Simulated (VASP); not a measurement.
# BaTiO3 (Amm2) in VASP: a series of runs

The runs below take BaTiO3 through single point, with r2SCAN+U.

Program: VASP 6.6.1. These are calculated values, not measurements. Logs are shortened: lines on timing, memory, paths and dates and some standing lists are left out, and cuts for length are marked.

### Step 1. The cell of the first run

The structure is orthorhombic, space group Amm2 (No. 38). The conventional cell has a = 4.304 Å, b = 6.124 Å, c = 4.909 Å, α = 90.00°, β = 90.00°, γ = 90.00°. Within 3.3 Å of Ba (site symmetry mm2) lie 12 O at 2.41 to 3.06 Å and 4 Ti at 3.23 to 3.30 Å. Within 2.5 Å of Ti (site symmetry mm2) lie 6 O at 1.88 to 2.15 Å. O (site symmetry mm2) has 2 Ti at 2.15 Å and 4 Ba at 2.41 to 3.06 Å and 8 O at 2.89 to 2.93 Å within 3.1 Å. Within 2.5 Å of O (site symmetry m) lie 2 Ti at 1.88 to 2.05 Å and 2 O at 2.45 Å.

### Step 2. Single point, r2SCAN+U

POSCAR

```
BaTiO3
1.0
    4.3036384384      0.0000000000      0.0000000000
    0.0000000000      3.0619652337      2.4543382439
    0.0000000000     -3.0619652337      2.4543382439
Ba Ti O
1 1 3
Direct
    0.0000000000      0.0044061013      0.0044061013
    0.5000000000      0.5135753574      0.5135753574
    0.0000000000      0.4947134011      0.4947134011
    0.5000000000      0.4954342955      0.9880908446
    0.5000000000      0.9880908446      0.4954342955
```

INCAR.step1

```
SYSTEM = BaTiO3
PREC = Accurate
ENCUT = 520
ISMEAR = 0
SIGMA = 0.05
LREAL = .FALSE.
LASPH = .TRUE.
NELM = 150
LMAXMIX = 4
LDAU = .TRUE.
LDAUTYPE = 2
LDAUL = -1 2 -1
LDAUU = 0 4 0
LDAUJ = 0 0 0
NBANDS = 28
GGA = PE
ALGO = Normal
EDIFF = 1E-4
LWAVE = .TRUE.
LCHARG = .FALSE.
```

INCAR.step2

```
SYSTEM = BaTiO3
PREC = Accurate
ENCUT = 520
EDIFF = 1E-6
ISMEAR = 0
SIGMA = 0.05
LREAL = .FALSE.
LASPH = .TRUE.
NELM = 150
ALGO = Normal
ISIF = 2
LWAVE = .FALSE.
LCHARG = .FALSE.
LMAXMIX = 4
LDAU = .TRUE.
LDAUTYPE = 2
LDAUL = -1 2 -1
LDAUU = 0 4 0
LDAUJ = 0 0 0
LDAUPRINT = 1
METAGGA = R2SCAN
LMIXTAU = .TRUE.
NBANDS = 28
ISTART = 1
```

KPOINTS

```
regular mesh
0
G
  6 6 6
  0 0 0
```

Potentials or basis: VASP PAW PBE potentials, release 64 (Ba_sv, Ti_sv, O).

On the command line:

```sh
$ cat potpaw_PBE.64/Ba_sv/POTCAR potpaw_PBE.64/Ti_sv/POTCAR potpaw_PBE.64/O/POTCAR > POTCAR
$ cp INCAR.step1 INCAR
$ mpirun -np 1 vasp_std > vasp.out
$ cp INCAR.step2 INCAR
$ mpirun -np 1 vasp_std > vasp.out
```

OUTCAR:

```text
SYSTEM = BaTiO3
   PREC = Accurate
   ENCUT = 520
   EDIFF = 1E-6
   ISMEAR = 0
   LREAL = .FALSE.
   LASPH = .TRUE.
   NELM = 150
   ISIF = 2
   METAGGA = R2SCAN
   ISTART = 1

 ion  position               nearest neighbor table
   1  0.000  0.004  0.004-   3 2.41   3 2.50   5 2.90   4 2.90   4 2.90   5 2.90   4 2.93   5 2.93
                             5 2.93   4 2.93   3 3.06   3 3.06   2 3.23   2 3.23   2 3.30   2 3.30
   2  0.500  0.514  0.514-   4 1.88   5 1.88   4 2.05   5 2.05   3 2.15   3 2.15   1 3.23   1 3.23
                             1 3.30   1 3.30   1 3.74   1 3.74   1 3.74   1 3.74
   3  0.000  0.495  0.495-   2 2.15   2 2.15   1 2.41   1 2.50   1 3.06   1 3.06
   4  0.500  0.495  0.988-   2 1.88   2 2.05   1 2.90   1 2.90   1 2.93   1 2.93
   5  0.500  0.988  0.495-   2 1.88   2 2.05   1 2.90   1 2.90   1 2.93   1 2.93

  LATTYP: Found a base centered orthorhombic cell.
 ALAT       =     4.9086764878
 B/A-ratio  =     1.2475726365
 C/A-ratio  =     0.8767411030

  Lattice vectors:

 A1 = (   0.0000000000,   3.0619652337,   2.4543382439)
 A2 = (   0.0000000000,  -3.0619652337,   2.4543382439)
 A3 = (   4.3036384384,   0.0000000000,   0.0000000000)

Analysis of symmetry for initial positions (statically):
=====================================================================
 Subroutine PRICEL returns:
 Original cell was already a primitive cell.

 Routine SETGRP: Setting up the symmetry group for a
 base centered orthorhombic supercell.

 Subroutine GETGRP returns: Found  4 space group operations
 (whereof  4 operations were pure point group operations)
 out of a pool of  8 trial point group operations.

The static configuration has the point symmetry C_2v.

Analysis of symmetry for dynamics (positions and initial velocities):
=====================================================================
 Subroutine PRICEL returns:
 Original cell was already a primitive cell.

 Routine SETGRP: Setting up the symmetry group for a
 base centered orthorhombic supercell.

[... 161 lines left out ...]
  0.0000  0.0000  0.0000  0.0946  0.0000
  0.0000  0.0000 -0.0195  0.0000  0.2021

spin component  2

  0.0944  0.0000  0.0000  0.0000  0.0000
  0.0000  0.2597  0.0000  0.0000  0.0000
  0.0000  0.0000  0.1274  0.0000 -0.0195
  0.0000  0.0000  0.0000  0.0946  0.0000
  0.0000  0.0000 -0.0195  0.0000  0.2021

 occupancies and eigenvectors

  o =  0.0944  v =  1.0000  0.0000  0.0000  0.0000  0.0000  0.0000  0.0000  0.0000  0.0000  0.0000      0.0000  0.0000  0.0000  0.0000  0.0000  0.0000  0.0000  0.0000  0.0000  0.0000
  o =  0.0944  v =  0.0000  0.0000  0.0000  0.0000  0.0000  1.0000  0.0000  0.0000  0.0000  0.0000      0.0000  0.0000  0.0000  0.0000  0.0000  0.0000  0.0000  0.0000  0.0000  0.0000
  o =  0.0946  v =  0.0000  0.0000  0.0000  1.0000  0.0000  0.0000  0.0000  0.0000  0.0000  0.0000      0.0000  0.0000  0.0000  0.0000  0.0000  0.0000  0.0000  0.0000  0.0000  0.0000
  o =  0.0946  v =  0.0000  0.0000  0.0000  0.0000  0.0000  0.0000  0.0000  0.0000  1.0000  0.0000      0.0000  0.0000  0.0000  0.0000  0.0000  0.0000  0.0000  0.0000  0.0000  0.0000
  o =  0.1226  v =  0.0000  0.0000  0.0000  0.0000  0.0000  0.0000  0.0000 -0.9712  0.0000 -0.2383      0.0000  0.0000  0.0000  0.0000  0.0000  0.0000  0.0000  0.0000  0.0000  0.0000
  o =  0.1226  v =  0.0000  0.0000 -0.9712  0.0000 -0.2383  0.0000  0.0000  0.0000  0.0000  0.0000      0.0000  0.0000  0.0000  0.0000  0.0000  0.0000  0.0000  0.0000  0.0000  0.0000
  o =  0.2069  v =  0.0000  0.0000  0.0000  0.0000  0.0000  0.0000  0.0000 -0.2383 -0.0000  0.9712      0.0000  0.0000  0.0000  0.0000  0.0000  0.0000  0.0000  0.0000  0.0000  0.0000
  o =  0.2069  v =  0.0000  0.0000 -0.2383 -0.0000  0.9712  0.0000  0.0000  0.0000  0.0000  0.0000      0.0000  0.0000  0.0000  0.0000  0.0000  0.0000  0.0000  0.0000  0.0000  0.0000
  o =  0.2597  v =  0.0000  0.0000  0.0000  0.0000  0.0000  0.0000  1.0000  0.0000  0.0000  0.0000      0.0000  0.0000  0.0000  0.0000  0.0000  0.0000  0.0000  0.0000  0.0000  0.0000
  o =  0.2597  v =  0.0000  1.0000  0.0000  0.0000  0.0000  0.0000  0.0000  0.0000  0.0000  0.0000      0.0000  0.0000  0.0000  0.0000  0.0000  0.0000  0.0000  0.0000  0.0000  0.0000

 number of electron      39.9999989 magnetization

 Free energy of the ion-electron system (eV)
  ---------------------------------------------------
  ext. energy  EPLUGINS =         0.00000000
  ---------------------------------------------------
  free energy    TOTEN  =       -69.88248542 eV

  energy without entropy =      -69.88248542  energy(sigma->0) =      -69.88248542

 E-fermi :   4.8400     XC(G=0): -11.8465

 val. band max:        4.4698024818   @ k =   0.5000   0.5000   0.5000
 cond. band min:       5.7888374066   @ k =   0.0000   0.0000   0.0000
 fundamental gap:      1.3190349248
 Fermi energy:         4.8400281952

 k-point     1 :       0.0000    0.0000    0.0000
  band No.  band energies     occupation
      1     -56.3345      2.00000
      2     -31.5304      2.00000
      3     -31.4844      2.00000
      4     -31.3578      2.00000
      5     -21.9008      2.00000
      6     -14.4616      2.00000
[... 733 lines left out ...]
     27      12.2881      0.00000
     28      13.0117      0.00000

 [... further k-points ...]

------------------------ aborting loop because EDIFF is reached ----------------------------------------

  FORCE on cell =-STRESS in cart. coord.  units (eV):
  Direction    XX          YY          ZZ          XY          YZ          ZX
  --------------------------------------------------------------------------------------
  -------------------------------------------------------------------------------------
  Total       -2.6668427     -5.9040580     20.6833837      0.0000000      0.0000000      0.0000000
  in kB      -66.0552804   -146.2381736    512.3086962      0.0000000      0.0000000      0.0000000
  external PRESSURE =     100.0050807 kB  Pullay stress =       0.0000000 kB

 VOLUME and BASIS-vectors are now :
 -----------------------------------------------------------------------------
  energy-cutoff  :      520.00
  volume of cell :       64.68
      direct lattice vectors                 reciprocal lattice vectors
     4.303638438  0.000000000  0.000000000     0.232361527  0.000000000  0.000000000
     0.000000000  3.061965234  2.454338244     0.000000000  0.163293820  0.203720902
     0.000000000 -3.061965234  2.454338244     0.000000000 -0.163293820  0.203720902

 POSITION                                       TOTAL-FORCE (eV/Angst)
 -----------------------------------------------------------------------------------
      0.00000      0.00000      0.02163         0.000000      0.000000     -0.392989
      2.15182      0.00000      2.52098         0.000000      0.000000     -0.737250
      0.00000      0.00000      2.42839         0.000000      0.000000      0.548264
      2.15182     -1.50850      3.64107         0.000000     -0.168834      0.290988
      2.15182      1.50850      3.64107         0.000000      0.168834      0.290988
 -----------------------------------------------------------------------------------
    total drift:                                0.000000     -0.000000      0.002002

  FREE ENERGIE OF THE ION-ELECTRON SYSTEM (eV)
  ---------------------------------------------------
  free  energy   TOTEN  =       -69.8824854169 eV

  energy  without entropy=      -69.8824854169  energy(sigma->0) =      -69.88248542
```

OSZICAR.step1:

```text
N       E                     dE             d eps       ncg     rms          rms(c)
DAV:   1     0.442023524572E+03    0.44202E+03   -0.20794E+04  2912   0.155E+03
DAV:   2    -0.201869330528E+01   -0.44404E+03   -0.42347E+03  3392   0.431E+02
DAV:   3    -0.459983518960E+02   -0.43980E+02   -0.43591E+02  4032   0.134E+02
DAV:   4    -0.479933261102E+02   -0.19950E+01   -0.19888E+01  4340   0.251E+01
DAV:   5    -0.480601541809E+02   -0.66828E-01   -0.66808E-01  4092   0.346E+00    0.240E+01
DAV:   6    -0.356255192506E+02    0.12435E+02   -0.59893E+01  4208   0.689E+01    0.995E+00
DAV:   7    -0.357377349650E+02   -0.11222E+00   -0.88397E+00  3904   0.189E+01    0.610E+00
DAV:   8    -0.356455106639E+02    0.92224E-01   -0.13491E+00  3788   0.101E+01    0.276E+00
DAV:   9    -0.356418645199E+02    0.36461E-02   -0.26365E-01  3616   0.378E+00    0.103E+00
DAV:  10    -0.356417788671E+02    0.85653E-04   -0.81366E-02  3444   0.195E+00    0.703E-01
DAV:  11    -0.356404864076E+02    0.12925E-02   -0.93675E-02  3948   0.246E+00    0.580E-01
DAV:  12    -0.356350672264E+02    0.54192E-02   -0.16882E-02  3780   0.120E+00    0.807E-02
DAV:  13    -0.356350597509E+02    0.74755E-05   -0.12583E-03  3876   0.238E-01    0.411E-02
DAV:  14    -0.356350710512E+02   -0.11300E-04   -0.11351E-04  1956   0.816E-02
   1 F= -.35635071E+02 E0= -.35635071E+02  d E =-.187918E-23
```

Wall time 3.8 min (1 thread of Intel Xeon 8481C, shared host); peak memory 0.24 GiB.

What came out:

| Quantity | Value |
| --- | --- |
| Free energy | -69.8825 eV |
| Pressure | 10.0 GPa |
| Largest force | 0.737 eV/Å |
| Band gap on the k mesh | 1.32 eV (least direct gap 1.41 eV) |

Forces on the atoms (eV/Å):
```
Ba   0.000  0.000 -0.393
Ti   0.000  0.000 -0.737
O    0.000  0.000  0.548
O    0.000 -0.169  0.291
O    0.000  0.169  0.291
```

Stress tensor (GPa, compression positive):
```
 -6.61   0.00   0.00
  0.00 -14.62   0.00
  0.00   0.00  51.23
```

Eigenvalues of the final occupation matrices:
| site | spin | trace | eigenvalues |
| --- | --- | --- | --- |
| site 2 d | 1 | 0.78 | 0.09 0.09 0.12 0.21 0.26 |
| site 2 d | 2 | 0.78 | 0.09 0.09 0.12 0.21 0.26 |

Caveat: the stress differs along the axes, from -15 to 51 GPa; the PAW data sets were made with another functional, which shifts forces and pressure a little; spin-orbit coupling is left out, which moves the levels of the heavy elements.

### Step 3. Single point, r2SCAN+U

POSCAR: that of step 2 with these lines changed.

```diff
@@ -2,5 +2,5 @@
 1.0
-    4.3036384384      0.0000000000      0.0000000000
-    0.0000000000      3.0619652337      2.4543382439
-    0.0000000000     -3.0619652337      2.4543382439
+    3.6605919700      0.0000000000      0.0000000000
+    0.0000000000      2.6044486560      3.3923708668
+    0.0000000000     -2.6044486560      3.3923708668
 Ba Ti O
```

INCAR.step1

```
SYSTEM = BaTiO3
PREC = Accurate
ENCUT = 520
ISMEAR = 0
SIGMA = 0.05
LREAL = .False.
LASPH = .True.
NELM = 150
LMAXMIX = 4
LDAU = .True.
LDAUTYPE = 2
LDAUL = -1 2 -1
LDAUU = 0 4 0
LDAUJ = 0 0 0
NBANDS = 28
GGA = PE
ALGO = Normal
EDIFF = 1E-4
LWAVE = .True.
LCHARG = .False.
```

INCAR.step2

```
SYSTEM = BaTiO3
PREC = Accurate
ENCUT = 520
EDIFF = 1E-6
ISMEAR = 0
SIGMA = 0.05
LREAL = .False.
LASPH = .True.
NELM = 150
ALGO = Normal
ISIF = 2
LWAVE = .False.
LCHARG = .True.
LMAXMIX = 4
LDAU = .True.
LDAUTYPE = 2
LDAUL = -1 2 -1
LDAUU = 0 4 0
LDAUJ = 0 0 0
LDAUPRINT = 1
METAGGA = R2SCAN
LMIXTAU = .True.
LELF = .True.
LVHAR = .True.
NBANDS = 28
ISTART = 1
```

KPOINTS

```
regular mesh
0
Gamma
  6 6 6
  0 0 0
```

Potentials or basis: VASP PAW PBE potentials, release 64 (Ba_sv, Ti_sv, O).

On the command line:

```sh
$ cat potpaw_PBE.64/Ba_sv/POTCAR potpaw_PBE.64/Ti_sv/POTCAR potpaw_PBE.64/O/POTCAR > POTCAR
$ cp INCAR.step1 INCAR
$ mpirun -np 1 vasp_std > vasp.out
$ cp INCAR.step2 INCAR
$ mpirun -np 1 vasp_std > vasp.out
```

It took 4.6 min on 1 thread of Intel Xeon 8481C, shared host; peak memory 0.24 GiB.

Results (log left out):

| Item | Value |
| --- | --- |
| Free energy | -69.3100 eV |
| Pressure | 11.5 GPa |
| Largest force | 1.678 eV/Å |
| Band gap on the k mesh | 1.25 eV |

Forces in eV/Å, atoms in the order of the input:
```
Ba   0.000  0.000 -0.046
Ti   0.000  0.000  1.678
O    0.000  0.000 -0.552
O    0.000  0.023 -0.540
O    0.000 -0.023 -0.540
```

Stress tensor (GPa, compression positive):
```
 32.90   0.00   0.00
  0.00  35.22   0.00
  0.00   0.00 -33.48
```

Levels at points of the mesh, in eV from the valence-band top:
| k point | band 17 | band 18 | band 19 | band 20 | band 21 | band 22 | band 23 | band 24 |
| --- | --- | --- | --- | --- | --- | --- | --- | --- |
| (0.00, 0.00, 0.00) | -1.66 | -1.39 | -1.26 | 0.00 | 1.25 | 1.29 | 2.39 | 2.97 |
| (0.50, 0.00, 0.00) | -2.68 | -2.67 | -2.47 | -0.31 | 2.07 | 2.94 | 4.00 | 4.33 |
| (0.00, 0.50, 0.00) | -2.01 | -1.83 | -1.60 | -1.55 | 1.94 | 2.78 | 3.15 | 3.41 |
| (0.50, 0.50, 0.00) | -2.41 | -1.42 | -1.30 | -1.12 | 2.38 | 3.58 | 4.00 | 4.41 |
| (0.00, 0.50, 0.50) | -2.70 | -2.31 | -2.23 | -0.33 | 2.55 | 3.08 | 3.35 | 4.95 |
| (0.50, 0.50, 0.50) | -2.31 | -1.06 | -0.59 | -0.21 | 3.30 | 4.19 | 4.57 | 4.59 |

Eigenvalues of the final occupation matrices:
| site | spin | trace | eigenvalues |
| --- | --- | --- | --- |
| site 2 d | 1 | 0.80 | 0.09 0.11 0.12 0.21 0.28 |
| site 2 d | 2 | 0.80 | 0.09 0.11 0.12 0.21 0.28 |

Caveat: the stress differs along the axes, from -33 to 35 GPa; the PAW data sets were made with another functional, which shifts forces and pressure a little; spin-orbit coupling is left out, which moves the levels of the heavy elements.

### Step 4. Single point, r2SCAN+U

POSCAR: that of step 3 with these lines changed.

```diff
@@ -2,5 +2,5 @@
 1.0
-    3.6605919700      0.0000000000      0.0000000000
-    0.0000000000      2.6044486560      3.3923708668
-    0.0000000000     -2.6044486560      3.3923708668
+    4.2175424733      0.0000000000      0.0000000000
+    0.0000000000      3.0007094252      2.5555656409
+    0.0000000000     -3.0007094252      2.5555656409
 Ba Ti O
```

INCAR.step1

```
PREC = Accurate
ENCUT = 520
ISMEAR = 0
SIGMA = 0.05
LREAL = F
LASPH = T
NELM = 150
LMAXMIX = 4
LDAU = T
LDAUTYPE = 2
LDAUL = -1 2 -1
LDAUU = 0 4 0
LDAUJ = 0 0 0
NBANDS = 28
GGA = PE
ALGO = Normal
EDIFF = 1E-4
LWAVE = T
LCHARG = F
```

INCAR.step2

```
PREC = Accurate
ENCUT = 520
EDIFF = 1E-6
ISMEAR = 0
SIGMA = 0.05
LREAL = F
LASPH = T
NELM = 150
ALGO = Normal
ISIF = 2
LWAVE = F
LCHARG = T
LMAXMIX = 4
LDAU = T
LDAUTYPE = 2
LDAUL = -1 2 -1
LDAUU = 0 4 0
LDAUJ = 0 0 0
LDAUPRINT = 1
METAGGA = R2SCAN
LMIXTAU = T
LELF = T
LVHAR = T
NBANDS = 28
ISTART = 1
```

KPOINTS

```
Automatic mesh
0
Gamma
  6 6 6
```

On the command line:

```sh
$ cat potpaw_PBE.64/Ba_sv/POTCAR potpaw_PBE.64/Ti_sv/POTCAR potpaw_PBE.64/O/POTCAR > POTCAR
$ cp INCAR.step1 INCAR
$ mpirun -np 1 vasp_std > vasp.out
$ cp INCAR.step2 INCAR
$ mpirun -np 1 vasp_std > vasp.out
```

Run time: 7.1 min. Hardware: 1 thread of Oxide Virtual Turin-like, shared host; peak memory 0.21 GiB.

The run converged. Its results:

```
Free energy            : -70.7329 eV
Pressure               : 6.8 GPa
Largest force          : 0.831 eV/Å
Band gap on the k mesh : 1.91 eV (least direct gap 2.01 eV)
```

Forces in eV/Å, atoms in the order of the input:
```
Ba   0.000  0.000 -0.230
Ti   0.000  0.000 -0.831
O    0.000  0.000  0.366
O    0.000 -0.272  0.347
O    0.000  0.272  0.347
```

Stress tensor (GPa, compression positive):
```
-5.00  0.00  0.00
 0.00 -9.92  0.00
 0.00  0.00 35.34
```

Levels at points of the mesh, in eV from the valence-band top:
```
           k point  band 18  band 19  band 20  band 21  band 22  band 23
(0.00, 0.00, 0.00)    -0.90    -0.89    -0.10     1.91     2.29     2.52
(0.50, 0.00, 0.00)    -1.97    -1.00    -0.49     2.64     3.31     3.65
(0.00, 0.50, 0.00)    -2.17    -1.36    -1.32     2.45     3.59     4.06
(0.50, 0.50, 0.00)    -1.57    -1.51    -0.69     3.44     3.82     4.30
(0.00, 0.50, 0.50)    -1.24    -0.45    -0.05     3.79     4.16     4.27
(0.50, 0.50, 0.50)    -0.48    -0.33     0.00     4.22     4.59     4.69
```

Eigenvalues of the final occupation matrices:
| site | spin | trace | eigenvalues |
| --- | --- | --- | --- |
| site 2 d | 1 | 0.77 | 0.09 0.09 0.12 0.21 0.26 |
| site 2 d | 2 | 0.77 | 0.09 0.09 0.12 0.21 0.26 |

Caveat: the stress differs along the axes, from -10 to 35 GPa; the PAW data sets were made with another functional, which shifts forces and pressure a little; spin-orbit coupling is left out, which moves the levels of the heavy elements.

[end of part 1 of 2]
